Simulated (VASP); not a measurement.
A run of VASP 6.6.1 is set up as follows.

Contents of POSCAR:

```
CaO
1.0
    3.9810268624      0.0000000000      0.0000000000
   -1.9905134312      3.4476703960      0.0000000000
    0.0000000000      0.0000000000      4.7701156015
Ca O
2 2
Direct
    0.3333333333      0.6666666667      0.2500000000
    0.6666666667      0.3333333333      0.7500000000
    0.6666666667      0.3333333333      0.2500000000
    0.3333333333      0.6666666667      0.7500000000
```

File INCAR.step1:

```
SYSTEM = CaO
PREC     = Accurate       ! precision mode
ENCUT    = 520            ! plane-wave cutoff, eV
EDIFF    = 1E-5           ! SCF threshold, eV
ISMEAR   = 0              ! smearing method
SIGMA    = 0.01           ! smearing width, eV
LREAL    = .FALSE.        ! projectors in reciprocal space
LASPH    = .TRUE.         ! aspherical terms in the spheres
NELM     = 100            ! most SCF steps
ALGO     = Normal         ! electronic algorithm
ISIF     = 2              ! what is computed and relaxed
LWAVE    = .TRUE.         ! write WAVECAR
LCHARG   = .FALSE.        ! write CHGCAR
NBANDS   = 24             ! bands
GGA      = PE             ! functional
KPAR     = 4
```

Contents of INCAR.step2:

```
SYSTEM = CaO
PREC     = Accurate       ! precision mode
ENCUT    = 520            ! plane-wave cutoff, eV
EDIFF    = 1E-7           ! SCF threshold, eV
ISMEAR   = 0              ! smearing method
SIGMA    = 0.01           ! smearing width, eV
LREAL    = .FALSE.        ! projectors in reciprocal space
LASPH    = .TRUE.         ! aspherical terms in the spheres
NELM     = 100            ! most SCF steps
ALGO     = Normal         ! electronic algorithm
ISIF     = 2              ! what is computed and relaxed
LWAVE    = .FALSE.        ! write WAVECAR
LCHARG   = .FALSE.        ! write CHGCAR
GGA      = PE             ! functional
LHFCALC  = .TRUE.         ! exact exchange
HFSCREEN = 0.2079         ! screening, 1/A
PRECFOCK = Normal       
NBANDS   = 24             ! bands
ISTART   = 1            
KPAR     = 4
```

KPOINTS

```
regular mesh
0
G
  6 6 4
  0 0 0
```

Potentials or basis: VASP PAW PBE potentials, release 64 (Ca_sv, O).

Command:

```sh
$ cat potpaw_PBE.64/Ca_sv/POTCAR potpaw_PBE.64/O/POTCAR > POTCAR
$ cp INCAR.step1 INCAR
$ mpirun -np 4 vasp_std > vasp.out
$ cp INCAR.step2 INCAR
$ mpirun -np 4 vasp_std > vasp.out
```

(1) Estimate the band gap on the k mesh.

(2) What does it give for the pressure?

Answers

(1) 4.56 eV.

(2) 0.8 GPa.

Caveat: the PAW data sets were made with another functional, which shifts forces and pressure a little.

The HSE06 single point behind this (4 atoms in its input) took 57 min on 4 MPI ranks of Intel Xeon Platinum 8488C (Sapphire Rapids). The host was shared, so the time is rough.
